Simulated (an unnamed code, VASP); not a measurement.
## Two plane-wave programs on WC

INCAR

```
PREC = Accurate
ENCUT = 1300
EDIFF = 1E-6
ISMEAR = -1
SIGMA = 0.15
LREAL = False
LASPH = True
NELM = 120
ALGO = Normal
ISIF = 2
LWAVE = False
LCHARG = False
GGA = CA
NBANDS = 16
GGA_COMPAT = False
```

File KPOINTS:

```
regular mesh
0
Gamma
  8 8 8
```

POSCAR

```
WC
1.0
    0.0000000000      2.1890194256      2.1890194256
    2.1890194256      0.0000000000      2.1890194256
    2.1890194256      2.1890194256      0.0000000000
W C
1 1
Direct
    0.9985400000      0.0177800000      0.9937700000
    0.4918800000      0.5087100000      0.5022500000
```

Input for the unnamed code:

```yaml
crystal:
  lattice:
    - [0.0, 2.189019425580125, 2.189019425580125]
    - [2.189019425580125, 0.0, 2.189019425580125]
    - [2.189019425580125, 2.189019425580125, 0.0]
  atoms:
    - { symbol: W, position: [0.99854, 0.01778, 0.99377] }
    - { symbol: C, position: [0.49188, 0.50871, 0.50225] }
basis:
  ecutwfc: 540.0
  xc_grid: 2
kpoints:
  mp_grid:
    grid: [8, 8, 8]
hamiltonian:
  xc: lda
scf:
  convergence:
    dr2_threshold: 1.0e-09
  occupations:
    method: fermi_dirac
    width: 0.15
output:
  forces: true
  stress: true
```

Alike in both runs: task single point; functional LDA; k mesh 8 × 8 × 8; occupations fermi-dirac, width 0.15 eV; no spin polarisation.

|  | VASP | unnamed code |
| --- | --- | --- |
| version | VASP 6.6.1 | unnamed code |
| potentials or method | VASP PAW LDA potentials, release 64 (W_sv, C_h), cutoff 1300 eV | plane waves, PAW |
| valence electrons in the cell | 18 | 18 |

|  | VASP | unnamed code | unnamed code less VASP |
| --- | --- | --- | --- |
| pressure (GPa) | -11.4 | -13.5 | -2.08 |
| traceless stress, the component that is largest in VASP (GPa) | 0.41 | 0.41 | -0.003 |
| rms of the force components (eV/Å) | 0.128 | 0.123 | -0.0044 |

LDA's correlation is that of Perdew and Zunger in VASP and of Perdew and Wang (1992) in the unnamed code. Atom by atom the forces differ by 0.004 eV/Å (rms over components). The unnamed code's warnings: stress scf threshold loose.

Spin-orbit coupling is off throughout.
